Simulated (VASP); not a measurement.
## ZrH3: single point with PBEsol

The system is ZrH3.

```xyz
4
Lattice="3.1260 0.0000 0.0000 0.0000 3.1260 0.0000 0.0000 0.0000 3.1260" Properties=species:S:1:pos:R:3 pbc="T T T"
Zr    0.0001    0.0006   -0.0003
H    -0.0039    1.5038    1.5605
H     1.5546   -0.0264    1.5787
H     1.5686    1.5974    0.0162
```

```json
{
  "Program": "VASP 6.6.1",
  "Task": "single point",
  "Functional": "PBEsol",
  "Potentials or basis": "VASP PAW PBE potentials, release 64 (Zr_sv, H)",
  "Cutoff": "500 eV",
  "k mesh": "4 × 4 × 4",
  "Occupations": "fermi-dirac, width 0.1 eV",
  "Spin": "no spin polarisation"
}
```

```
Pressure      : -3.8 GPa
Largest force : 0.103 eV/Å
```

Forces on the atoms (eV/Å):
```
Zr  -0.004 -0.029  0.004
H    0.006  0.096  0.025
H    0.013  0.033 -0.011
H   -0.016 -0.100 -0.018
```

Stress tensor (GPa, compression positive):
```
-3.96  0.02 -0.01
 0.02 -3.48  0.01
-0.01  0.01 -3.82
```

Levels at points of the mesh, in eV from the Fermi level:
```tsv
k point	band 4	band 5	band 6	band 7	band 8	band 9	band 10	band 11
(0.00, 0.00, 0.00)	-27.30	-10.48	-4.49	-4.47	3.35	3.35	3.35	5.55
(0.50, 0.00, 0.00)	-27.23	-6.94	-6.62	-1.87	-0.20	0.54	0.57	3.62
(0.00, 0.50, 0.00)	-27.23	-6.95	-6.62	-1.88	-0.18	0.54	0.55	3.62
(0.00, 0.00, 0.50)	-27.23	-6.94	-6.62	-1.87	-0.29	0.54	0.66	3.62
(0.50, 0.50, 0.00)	-27.17	-7.16	-3.74	-3.72	-1.95	1.17	1.17	4.97
(0.00, 0.50, 0.50)	-27.17	-7.15	-3.73	-3.72	-1.97	1.17	1.17	4.97
(0.50, 0.00, 0.50)	-27.17	-7.15	-3.73	-3.72	-1.98	1.17	1.17	4.97
(0.50, 0.50, 0.50)	-27.80	-6.17	-6.17	-6.16	3.19	5.18	5.18	5.63
```

It took 16 s on 1 thread of Intel Xeon 8259CL (shared host), peak memory 0.14 GiB.

Caveat: the k points lie up to 0.50 Å⁻¹ apart; the PAW data sets were made with another functional, which shifts forces and pressure a little.
